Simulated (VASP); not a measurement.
# Zr2Cl (P6/mmm) in VASP: further runs

Zr2Cl is run at these levels: PBE; tasks: single point.

Program: VASP 6.6.1. These are calculated values, not measurements. Logs are shortened: lines on timing, memory, paths and dates and some standing lists are left out, and cuts for length are marked.

### 1 The cell of the first run

Symmetry: P6/mmm, No. 191, hexagonal system. The conventional cell has a = 4.505 Å, b = 4.505 Å, c = 3.178 Å, α = 90.00°, β = 90.00°, γ = 120.00°. Zr (site symmetry -6m2) has 5 Zr at 2.60 to 3.18 Å and 6 Cl at 3.05 Å within 3.4 Å. Within 4.0 Å of Cl (site symmetry 6/mmm) lie 12 Zr at 3.05 Å and 2 Cl at 3.18 Å.

The cell was generated, and may not be a known phase.

### 2 Single point, PBE

Input file INCAR:

```
PREC = Accurate
ENCUT = 500
EDIFF = 1E-6
ISMEAR = 0
SIGMA = 0.1
LREAL = False
LASPH = True
NELM = 120
ALGO = Normal
ISIF = 2
LWAVE = False
LCHARG = True
GGA = PE
LELF = True
LVHAR = True
NBANDS = 22
GGA_COMPAT = False
```

Input file KPOINTS:

```
regular mesh
0
Gamma
  6 6 6
```

Input file POSCAR:

```
Zr2Cl
1.0
    4.5045325400      0.0000000000      0.0000000000
   -2.2522662700      3.9010396100      0.0000000000
    0.0000000000      0.0000000000      3.1779474000
Zr Cl
2 1
Direct
    0.3333333300      0.6666666700      0.5000000000
    0.6666666700      0.3333333300      0.5000000000
    0.0000000000      0.0000000000      0.0000000000
```

Potentials or basis: VASP PAW PBE potentials, release 64 (Zr_sv, Cl).

Started as:

```console
cat potpaw_PBE.64/Zr_sv/POTCAR potpaw_PBE.64/Cl/POTCAR > POTCAR
mpirun -np 1 vasp_std > vasp.out
```

OUTCAR:

```text
PREC = Accurate
   ENCUT = 500
   EDIFF = 1E-6
   ISMEAR = 0
   LREAL = False
   LASPH = True
   NELM = 120
   ISIF = 2
   GGA = PE

 ion  position               nearest neighbor table
   1  0.333  0.667  0.500-   2 2.60   2 2.60   2 2.60   3 3.05   3 3.05   3 3.05   3 3.05   3 3.05
                             3 3.05
   2  0.667  0.333  0.500-   1 2.60   1 2.60   1 2.60   3 3.05   3 3.05   3 3.05   3 3.05   3 3.05
                             3 3.05
   3  0.000  0.000  0.000-   1 3.05   2 3.05   1 3.05   2 3.05   1 3.05   1 3.05   2 3.05   2 3.05
                             2 3.05   2 3.05   1 3.05   1 3.05

  LATTYP: Found a hexagonal cell.
 ALAT       =     4.5045325400
 C/A-ratio  =     0.7054999319

  Lattice vectors:

 A1 = (   4.5045325400,   0.0000000000,   0.0000000000)
 A2 = (  -2.2522662700,   3.9010396100,   0.0000000000)
 A3 = (   0.0000000000,   0.0000000000,   3.1779474000)

Analysis of symmetry for initial positions (statically):
=====================================================================
 Subroutine PRICEL returns:
 Original cell was already a primitive cell.

 Routine SETGRP: Setting up the symmetry group for a
 hexagonal supercell.

 Subroutine GETGRP returns: Found 24 space group operations
 (whereof 24 operations were pure point group operations)
 out of a pool of 24 trial point group operations.

The static configuration has the point symmetry D_6h.

Analysis of symmetry for dynamics (positions and initial velocities):
=====================================================================
 Subroutine PRICEL returns:
 Original cell was already a primitive cell.

 Routine SETGRP: Setting up the symmetry group for a
 hexagonal supercell.

 Subroutine GETGRP returns: Found 24 space group operations
 (whereof 24 operations were pure point group operations)
 out of a pool of 24 trial point group operations.

The dynamic configuration has the point symmetry D_6h.

 Subroutine INISYM returns: Found 24 space group operations
 (whereof 24 operations are pure point group operations),
 and found     1 'primitive' translations

----------------------------------------------------------------------------------------

                                     Primitive cell

  volume of cell :      55.8440

  direct lattice vectors                    reciprocal lattice vectors
     4.504532540  0.000000000  0.000000000     0.221998618  0.128170962  0.000000000
    -2.252266270  3.901039610  0.000000000     0.000000000  0.256341924  0.000000000
     0.000000000  0.000000000  3.177947400     0.000000000  0.000000000  0.314668518

  length of vectors
     4.504532540  4.504532538  3.177947400     0.256341924  0.256341924  0.314668518

  position of ions in fractional coordinates (direct lattice)
     0.333333330  0.666666670  0.500000000
     0.666666670  0.333333330  0.500000000
     0.000000000  0.000000000  0.000000000

  ion indices of the primitive-cell ions
   primitive index   ion index
                 1           1
                 2           2
                 3           3

----------------------------------------------------------------------------------------

 KPOINTS: regular mesh

Automatic generation of k-mesh.
 Grid dimensions read from file:
 generate k-points for:    6    6    6

 Generating k-lattice:

  Cartesian coordinates                     Fractional coordinates (reciprocal lattice)
     0.036999770  0.021361827  0.000000000     0.166666667  0.000000000  0.000000000
     0.000000000  0.042723654  0.000000000     0.000000000  0.166666667  0.000000000
     0.000000000  0.000000000  0.052444753     0.000000000  0.000000000  0.166666667

  Length of vectors
     0.042723654  0.042723654  0.052444753

  Shift w.r.t. Gamma in fractional coordinates (k-lattice)
     0.000000000  0.000000000  0.000000000

 Subroutine IBZKPT returns following result:
 ===========================================

 Found     28 irreducible k-points:

 Following reciprocal coordinates:
            Coordinates               Weight
  0.000000  0.000000  0.000000      1.000000
  0.166667  0.000000  0.000000      6.000000
  0.333333  0.000000  0.000000      6.000000
  0.500000  0.000000  0.000000      3.000000
  0.166667  0.166667  0.000000      6.000000
  0.333333  0.166667  0.000000     12.000000
[... 16 lines left out ...]
  0.166667  0.000000  0.500000      6.000000
  0.333333  0.000000  0.500000      6.000000
 [... further k-points ...]
   k-points           NKPTS =     28   k-points in BZ     NKDIM =     28   number of bands    NBANDS=     22
   number of dos      NEDOS =    301   number of ions     NIONS =      3
   total plane-waves  NPLWV =  31104
   dimension x,y,z NGX =    36 NGY =   36 NGZ =   24
   dimension x,y,z NGXF=    72 NGYF=   72 NGZF=   48
   ions per type =               2   1
   NGX,Y,Z   is equivalent  to a cutoff of  13.29, 13.29, 12.55 a.u.
   NGXF,Y,Z  is equivalent  to a cutoff of  26.57, 26.57, 25.11 a.u.
 SYSTEM =  unknown system
   PREC   = accura    normal or accurate (medium, high low for compatibility)
   ISTART =      0    job   : 0-new  1-cont  2-samecut
   ICHARG =      2    charge: 1-file 2-atom 10-const
   ISPIN  =      1    spin polarized calculation?
   LNONCOLLINEAR =      F non collinear calculations
   LSORBIT =      F    spin-orbit coupling
   LASPH  =      T    aspherical Exc in radial PAW
   ENCUT  =  500.0 eV  36.75 Ry    6.06 a.u.   8.21  8.21  5.79*2*pi/ulx,y,z
   NELM   =    120;   NELMIN=  2; NELMDL= -5     # of ELM steps
   EDIFF  = 0.1E-05   stopping-criterion for ELM
   LREAL  =      F    real-space projection
   EDIFFG = 0.1E-04   stopping-criterion for IOM
   NSW    =      0    number of steps for IOM
   IBRION =     -1    ionic relax: 0-MD 1-quasi-New 2-CG
   NFREE  =      0    steps in history (QN), initial steepest desc. (CG)
   ISIF   =      2    stress and relaxation
   ISYM   =      2    0-nonsym 1-usesym 2-fastsym
   POTIM  = 0.5000    time-step for ionic-motion
   TEBEG  =    0.0;   TEEND  =   0.0 temperature during run
   PSTRESS=    0.0 pullay stress
   NELECT =      31.0000    total number of electrons
   NUPDOWN=      -1.0000    fix difference up-down
   EMIN   =  10.00;   EMAX   =-10.00  energy-range for DOS
   EFERMI =   0.00;   METHOD = LEGACY
   ISMEAR =     0;   SIGMA  =   0.10  broadening in eV -4-tet -1-fermi 0-gaus
   EFERMI_NEDOS =   21; number of points for ismear=-14 and -15
   IALGO  =     38    algorithm
   IMIX   =      4    mixing-type and parameters
     AMIX     =   0.40;   BMIX     =  1.00
     AMIX_MAG =   1.60;   BMIX_MAG =  1.00
  volume/ion in A,a.u.               =      18.61       125.62
  Fermi-wavevector in a.u.,A,eV,Ry     =   1.345457  2.542545 24.630005  1.810254
  Thomas-Fermi vector in A             =   2.473368
   LORBIT       =      0    0 simple, 1 ext, 2 COOP (PROOUT), +10 PAW based schemes
   GGA     = PE    functional components
   LHFCALC =     F    Hartree Fock is set to
   AEXX    =    0.0000 exact exchange contribution
   IVDW    =     0    specifies the selected vdW correction
   LEPSILON=     F    determine dielectric tensor
   LRPA    =     F    only Hartree local field effects (RPA)
 non-spin polarized calculation
 Gauss-broadening in eV      SIGMA  =   0.10
  energy-cutoff  :      500.00
  volume of cell :       55.84
 maximum number of plane-waves:      1440
 NGX is ok and might be reduce to    36

 number of electron      30.9999997 magnetization

 Free energy of the ion-electron system (eV)
  ---------------------------------------------------
  ext. energy  EPLUGINS =         0.00000000
  ---------------------------------------------------
  free energy    TOTEN  =       -16.32644960 eV

  energy without entropy =      -16.31119058  energy(sigma->0) =      -16.31882009

 E-fermi :  10.3853     XC(G=0): -11.4965

 val. band max:       10.3751160819   @ k =   0.5000   0.0000   0.5000
 cond. band min:      10.3904989398   @ k =   0.0000   0.0000   0.3333
 fundamental gap:      0.0153828578
 Fermi energy:        10.3853252405

 k-point     1 :       0.0000    0.0000    0.0000
  band No.  band energies     occupation
      1     -38.4390      2.00000
      2     -37.7664      2.00000
      3     -17.2709      2.00000
      4     -17.2709      2.00000
      5     -16.1756      2.00000
      6     -15.6564      2.00000
[... 14 lines left out ...]
     21      13.0863      0.00000
     22      14.4575      0.00000

 k-point     2 :       0.1667    0.0000    0.0000
  band No.  band energies     occupation
      1     -38.4012      2.00000
      2     -37.8083      2.00000
      3     -17.3183      2.00000
      4     -17.1909      2.00000
      5     -16.1457      2.00000
      6     -15.6879      2.00000
[... 14 lines left out ...]
     21      13.7634      0.00000
     22      14.8070      0.00000

 k-point     3 :       0.3333    0.0000    0.0000
  band No.  band energies     occupation
      1     -38.3029      2.00000
      2     -37.9151      2.00000
      3     -17.4050      2.00000
      4     -17.0095      2.00000
      5     -16.0680      2.00000
      6     -15.7692      2.00000
[... 14 lines left out ...]
     21      13.9155      0.00000
     22      14.6776      0.00000

 k-point     4 :       0.5000    0.0000    0.0000
  band No.  band energies     occupation
      1     -38.2230      2.00000
      2     -37.9992      2.00000
      3     -17.4451      2.00000
      4     -16.9009      2.00000
      5     -16.0052      2.00000
      6     -15.8818      2.00000
[... 14 lines left out ...]
     21      13.8048      0.00000
     22      13.9225      0.00000

 k-point     5 :       0.1667    0.1667    0.0000
  band No.  band energies     occupation
      1     -38.3319      2.00000
      2     -37.8839      2.00000
      3     -17.4083      2.00000
      4     -17.0220      2.00000
      5     -16.0908      2.00000
      6     -15.7490      2.00000
[... 417 lines left out ...]
 k-point    22 :       0.0000    0.0000    0.5000
  band No.  band energies     occupation
      1     -38.3815      2.00000
      2     -37.7172      2.00000
      3     -17.1920      2.00000
      4     -17.1920      2.00000
      5     -16.8315      2.00000
      6     -16.1548      2.00000
[... 14 lines left out ...]
     21      14.5415      0.00000
     22      14.5415      0.00000

 k-point    23 :       0.1667    0.0000    0.5000
  band No.  band energies     occupation
      1     -38.3443      2.00000
      2     -37.7586      2.00000
      3     -17.2364      2.00000
      4     -17.1102      2.00000
      5     -16.7902      2.00000
      6     -16.1947      2.00000
[... 14 lines left out ...]
     21      14.3436      0.00000
     22      15.0212      0.00000

 k-point    24 :       0.3333    0.0000    0.5000
  band No.  band energies     occupation
      1     -38.2472      2.00000
      2     -37.8641      2.00000
      3     -17.3179      2.00000
      4     -16.9178      2.00000
      5     -16.6842      2.00000
      6     -16.2977      2.00000
[... 14 lines left out ...]
     21      15.1210      0.00000
     22      15.6404      0.00000

 [... further k-points ...]
[... 5 lines left out ...]
  --------------------------------------------------------------------------------------
  -------------------------------------------------------------------------------------
  Total        6.9435111      6.9435111     -2.1439105      0.0000000     -0.0000000      0.0000000
  in kB      199.2108192    199.2108190    -61.5092498      0.0000000     -0.0000000      0.0000000
  external PRESSURE =     112.3041294 kB  Pullay stress =       0.0000000 kB

 VOLUME and BASIS-vectors are now :
 -----------------------------------------------------------------------------
  energy-cutoff  :      500.00
  volume of cell :       55.84
      direct lattice vectors                 reciprocal lattice vectors
     4.504532540  0.000000000  0.000000000     0.221998618  0.128170962  0.000000000
    -2.252266270  3.901039610  0.000000000     0.000000000  0.256341924  0.000000000
     0.000000000  0.000000000  3.177947400     0.000000000  0.000000000  0.314668518

 POSITION                                       TOTAL-FORCE (eV/Angst)
 -----------------------------------------------------------------------------------
     -0.00000      2.60069      1.58897         0.000000      0.000000      0.000000
      2.25227      1.30035      1.58897        -0.000000      0.000000      0.000000
      0.00000      0.00000      0.00000         0.000000      0.000000      0.000000
 -----------------------------------------------------------------------------------
    total drift:                               -0.000000      0.000000      0.000000

  FREE ENERGIE OF THE ION-ELECTRON SYSTEM (eV)
  ---------------------------------------------------
  free  energy   TOTEN  =       -16.3264496030 eV

  energy  without entropy=      -16.3111905820  energy(sigma->0) =      -16.31882009
```

Run time: 36 s. Hardware: 1 thread of Intel Xeon 8481C, shared host; peak memory 0.19 GiB.

Results:

- Free energy: -16.3264 eV
- Pressure: 11.2 GPa
- Band gap on the k mesh: zero (an odd number of electrons rules out a gap without spin polarisation)

Stress tensor (GPa, compression positive):
```
19.92  0.00  0.00
 0.00 19.92  0.00
 0.00  0.00 -6.15
```

Caveat: the stress differs along the axes, from -6 to 20 GPa.

### 3 Single point, PBE

This run uses another cell than the first one, of 22.58 Å³/atom.

Input file INCAR:

```
SYSTEM = Zr2Cl
ALGO = Normal
EDIFF = 1E-6
ENCUT = 500
GGA = PE
GGA_COMPAT = .FALSE.
ISIF = 2
ISMEAR = 0
LASPH = .TRUE.
LCHARG = .TRUE.
LELF = .TRUE.
LREAL = .FALSE.
LVHAR = .TRUE.
LWAVE = .FALSE.
NBANDS = 22
NELM = 120
PREC = Accurate
SIGMA = 0.1
```

Input file KPOINTS:

```
k-points
0
G
  6 6 6
  0 0 0
```

Input file POSCAR:

```
Zr2Cl
1.0
    5.1017738283      0.0000000000      0.0000000000
   -2.5508869142      4.4182657397      0.0000000000
    0.0000000000      0.0000000000      3.0053935718
Zr Cl
2 1
Direct
    0.3333333333      0.6666666667      0.5000000000
    0.6666666667      0.3333333333      0.5000000000
    0.0000000000      0.0000000000      0.0000000000
```

Potentials or basis: VASP PAW PBE potentials, release 64 (Zr_sv, Cl).

Started as:

```console
cat potpaw_PBE.64/Zr_sv/POTCAR potpaw_PBE.64/Cl/POTCAR > POTCAR
mpirun -np 1 vasp_std > vasp.out
```

Run time: 42 s. Hardware: 1 thread of Intel Xeon 8481C, shared host; peak memory 0.2 GiB.

It converged, with:

```yaml
Free_energy: -17.1809 eV
Pressure: 0.1 GPa
Band_gap_on_the_k_mesh: zero (an odd number of electrons rules out a gap without spin polarisation)
```

Stress tensor (GPa, compression positive):
```
 0.24  0.00  0.00
 0.00  0.24  0.00
 0.00  0.00 -0.04
```

Levels at points of the mesh, in eV from the Fermi level:
```csv
k point,band 12,band 13,band 14,band 15,band 16,band 17,band 18,band 19
"(0.00, 0.00, 0.00)",-3.23,-2.21,-1.15,-0.62,0.25,0.25,2.46,2.46
"(0.50, 0.00, 0.00)",-2.28,-2.05,-1.32,-0.78,-0.42,0.49,1.61,2.47
"(0.00, 0.00, 0.50)",-4.59,-1.74,-1.74,0.43,0.74,0.74,1.47,1.47
"(0.50, 0.00, 0.50)",-4.76,-1.24,-0.38,-0.36,-0.08,0.11,0.93,1.78
```
